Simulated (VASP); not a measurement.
# Mg7MnS8 (a cell with a defect) in VASP: a series of runs, part 2 of 2

VASP 6.6.1. The steps go on from the part before.

## 4. Single point, PBEsol, collinear spin, ferromagnetic start

Input file INCAR:

```
SYSTEM = Mg7MnS8
  PREC = Accurate
  ENCUT = 400
  EDIFF = 1E-6
  ISMEAR = -1
  SIGMA = 0.05
  LREAL = Auto
  LASPH = .TRUE.
  NELM = 200
  ALGO = Normal
  ISIF = 2
  LWAVE = .FALSE.
  LCHARG = .FALSE.
  ISPIN = 2
  MAGMOM = 0.5 0.5 0.5 0.5 0.5 0.5 0.5 0.5 0.5 0.5 0.5 0.5 0.5 0.5 0.5 0.5
  LORBIT = 11
  LMAXMIX = 4
  GGA = PS
  NBANDS = 56
  NELECT = 74.0
  GGA_COMPAT = .FALSE.
  ISYM = -1
```

Input file KPOINTS:

```
explicit points
4
Reciprocal
  0.25000000   0.25000000   0.25000000 2
  0.25000000   0.25000000   0.75000000 2
  0.25000000   0.75000000   0.25000000 2
  0.25000000   0.75000000   0.75000000 2
```

Input file POSCAR:

```
Mg7MnS8
1.0
    0.0000000000      5.1819800000      5.1819800000
    5.1819800000      0.0000000000      5.1819800000
    5.1819800000      5.1819800000      0.0000000000
S Mg Mn
8 7 1
Direct
    0.7569500000      0.2592630000      0.2466750000
    0.2662030000      0.7248400000      0.7638660000
    0.2576270000      0.7550540000      0.2653210000
    0.7613850000      0.2468340000      0.7661990000
    0.2242420000      0.2498860000      0.7707400000
    0.7499900000      0.7253560000      0.2652780000
    0.2687160000      0.2463440000      0.2481480000
    0.7585230000      0.7655640000      0.7390850000
    0.0054420000      0.9888740000      0.0108520000
    0.9812300000      0.9692220000      0.5243320000
    0.5073720000      0.4918030000      0.0015470000
    0.0220330000      0.5096760000      0.9965080000
    0.5112690000      0.0048190000      0.4835920000
    0.5018160000      0.9964110000      0.9847210000
    0.9963100000      0.4827150000      0.5107340000
    0.5084480000      0.4795360000      0.4857750000
```

Potentials or basis: VASP PAW PBE potentials, release 64 (S, Mg, Mn_pv).

The run is started by

```sh
$ cat potpaw_PBE.64/S/POTCAR potpaw_PBE.64/Mg/POTCAR potpaw_PBE.64/Mn_pv/POTCAR > POTCAR
$ mpirun -np 1 vasp_std > vasp.out
```

OUTCAR:

```text
SYSTEM = Mg7MnS8
   PREC = Accurate
   ENCUT = 400
   EDIFF = 1E-6
   ISMEAR = -1
   LREAL = Auto
   LASPH = .TRUE.
   NELM = 200
   ISIF = 2
   ISPIN = 2
   LORBIT = 11
   GGA = PS
   NELECT = 74.0
   ISYM = -1

 ion  position               nearest neighbor table
   1  0.757  0.259  0.247-  16 2.39  11 2.57  13 2.59  10 2.62   9 2.63  12 2.67
   2  0.266  0.725  0.764-  12 2.38  11 2.48   9 2.65  16 2.72  10 2.73  13 2.73
   3  0.258  0.755  0.265-  16 2.46  10 2.47  14 2.53   9 2.63  11 2.73  15 2.77
   4  0.761  0.247  0.766-  15 2.44  11 2.49   9 2.53  14 2.66  10 2.71  16 2.78
   5  0.224  0.250  0.771-   9 2.49  15 2.53  12 2.54  14 2.56  16 2.68  13 2.77
   6  0.750  0.725  0.265-  12 2.53  16 2.53  15 2.55  13 2.59   9 2.69  14 2.74
   7  0.269  0.246  0.248-  13 2.48  11 2.51  12 2.58  15 2.59  14 2.67  10 2.93
   8  0.759  0.766  0.739-  10 2.21  14 2.47  13 2.61  15 2.66  12 2.70  11 2.72
   9  0.005  0.989  0.011-   5 2.49   4 2.53   1 2.63   3 2.63   2 2.65   6 2.69  12 3.51  13 3.54
                            14 3.57  10 3.61  15 3.64
  10  0.981  0.969  0.524-   8 2.21   3 2.47   1 2.62   4 2.71   2 2.73   7 2.93  12 3.43  14 3.45
                            13 3.47  15 3.56   9 3.61
  11  0.507  0.492  0.002-   2 2.48   4 2.49   7 2.51   1 2.57   8 2.72   3 2.73  12 3.51  13 3.55
                            15 3.59  14 3.62
  12  0.022  0.510  0.997-   2 2.38   6 2.53   5 2.54   7 2.58   1 2.67   8 2.70  10 3.43   9 3.51
                            11 3.51  15 3.59  14 3.65
  13  0.511  0.005  0.484-   7 2.48   6 2.59   1 2.59   8 2.61   2 2.73   5 2.77  10 3.47   9 3.54
                            11 3.55  14 3.61  15 3.64
  14  0.502  0.996  0.985-   8 2.47   3 2.53   5 2.56   4 2.66   7 2.67   6 2.74  10 3.45   9 3.57
                            13 3.61  11 3.62  12 3.65
  15  0.996  0.483  0.511-   4 2.44   5 2.53   6 2.55   7 2.59   8 2.66   3 2.77  10 3.56  12 3.59
                            11 3.59   9 3.64  13 3.64
  16  0.508  0.480  0.486-   1 2.39   3 2.46   6 2.53   5 2.68   2 2.72   4 2.78

IMPORTANT INFORMATION: All symmetrisations will be switched off!
NOSYMM: (Re-)initialisation of all symmetry stuff for point group C_1.

----------------------------------------------------------------------------------------

[... 356 lines left out ...]
      6      -7.6672      1.00000
[... 197 lines left out ...]
     48       9.7953      0.00000
     49       9.9023      0.00000
 [bands above 49 left out]

------------------------ aborting loop because EDIFF is reached ----------------------------------------

  FORCE on cell =-STRESS in cart. coord.  units (eV):
  Direction    XX          YY          ZZ          XY          YZ          ZX
  --------------------------------------------------------------------------------------
  -------------------------------------------------------------------------------------
  Total      -11.1585320    -10.3009320     -5.8600155     -0.3332681     -0.3793377     -0.2105313
  in kB      -64.2392489    -59.3020776    -33.7358885     -1.9186121     -2.1838329     -1.2120210
  external PRESSURE =     -52.4257383 kB  Pullay stress =       0.0000000 kB

 VOLUME and BASIS-vectors are now :
 -----------------------------------------------------------------------------
  energy-cutoff  :      400.00
  volume of cell :      278.30
      direct lattice vectors                 reciprocal lattice vectors
     0.000000000  5.181980000  5.181980000    -0.096488215  0.096488215  0.096488215
     5.181980000  0.000000000  5.181980000     0.096488215 -0.096488215  0.096488215
     5.181980000  5.181980000  0.000000000     0.096488215  0.096488215 -0.096488215

 POSITION                                       TOTAL-FORCE (eV/Angst)
 -----------------------------------------------------------------------------------
      2.62176      5.20076      5.26600         0.489376      0.231524     -0.113626
      7.71444      5.33780      5.13557        -0.404394     -0.626087      0.852901
      5.28756      2.70991      5.24769        -0.659313      0.246685     -0.364821
      5.24952      7.91591      5.22457        -0.665954     -0.773389     -0.676190
      5.28886      5.15598      2.45692        -0.552227      0.291055      1.218198
      5.13345      5.26110      7.64521         0.120992     -0.231339     -0.095354
[... 8 lines left out ...]
      5.14803      7.80947      7.66428        -0.181430     -0.061829      0.439829
      5.00222      5.15204      5.11971         0.844661      0.248111      0.132233
 -----------------------------------------------------------------------------------
    total drift:                               -0.001143      0.000967      0.001102

  FREE ENERGIE OF THE ION-ELECTRON SYSTEM (eV)
  ---------------------------------------------------
  free  energy   TOTEN  =       -82.0757089085 eV

  energy  without entropy=      -82.0501000966  energy(sigma->0) =      -82.06290450

 total charge

# of ion       s       p       d       tot
------------------------------------------
    1        1.318   2.427   0.000   3.745
    2        1.315   2.431   0.000   3.746
    3        1.315   2.428   0.000   3.743
    4        1.315   2.436   0.000   3.752
    5        1.316   2.430   0.000   3.746
    6        1.315   2.422   0.000   3.737
[... 8 lines left out ...]
   15        0.138   0.132   0.041   0.311
   16        0.233   6.190   4.846  11.268
--------------------------------------------------
tot         11.730  26.644   5.135  43.509

 magnetization (x)

# of ion       s       p       d       tot
------------------------------------------
    1        0.003  -0.016   0.000  -0.013
    2        0.001  -0.038   0.000  -0.037
    3        0.003  -0.008   0.000  -0.005
    4        0.002  -0.023   0.000  -0.021
    5        0.002  -0.025   0.000  -0.022
    6        0.003  -0.022   0.000  -0.019
[... 8 lines left out ...]
   15        0.001   0.001  -0.000   0.002
   16        0.028   0.027   3.790   3.846
--------------------------------------------------
tot          0.061  -0.100   3.790   3.750
```

It took 2.6 min on 1 thread of Intel Xeon 6975P-C (Granite Rapids), shared host; peak memory 0.41 GiB.

What came out:

| Quantity | Value |
| --- | --- |
| Free energy | -82.0757 eV |
| Largest force | 2.565 eV/Å |
| Net moment | 4.00 μB per cell |
| Site moments | S -0.01, -0.04, -0.02, -0.00, +0.00 (each value once); Mg +0.01, +0.00 (each value once); Mn +3.85 μB |
| Valence electrons inside the program's atomic spheres | S 3.75, 3.74, 3.76, 3.81 (each value once); Mg 0.30, 0.34, 0.32, 0.33, 0.29, 0.31 (each value once); Mn 11.27 |

Forces in eV/Å, atoms in the order of the input:
```
S    0.489  0.232 -0.114
S   -0.404 -0.626  0.853
S   -0.659  0.247 -0.365
S   -0.666 -0.773 -0.676
S   -0.552  0.291  1.218
S    0.121 -0.231 -0.095
S    0.105 -0.055 -0.470
S   -0.118 -0.027 -2.255
Mg  -0.300  0.017 -0.276
Mg   0.409  0.327  2.511
Mg   0.224  0.008  0.061
Mg  -0.067  0.073 -0.713
Mg   0.118  0.040 -0.468
Mg   0.637  0.292  0.216
Mg  -0.181 -0.062  0.440
Mn   0.845  0.248  0.132
```

Caveat: the cell carries a net charge on a neutralising background, which shifts energy and pressure; the cell is charged against a uniform background, so pressure and absolute levels hang on convention; the PAW data sets were made with another functional, which shifts forces and pressure a little; only a ferromagnetic start was run, and an antiferromagnetic order may lie lower in energy.
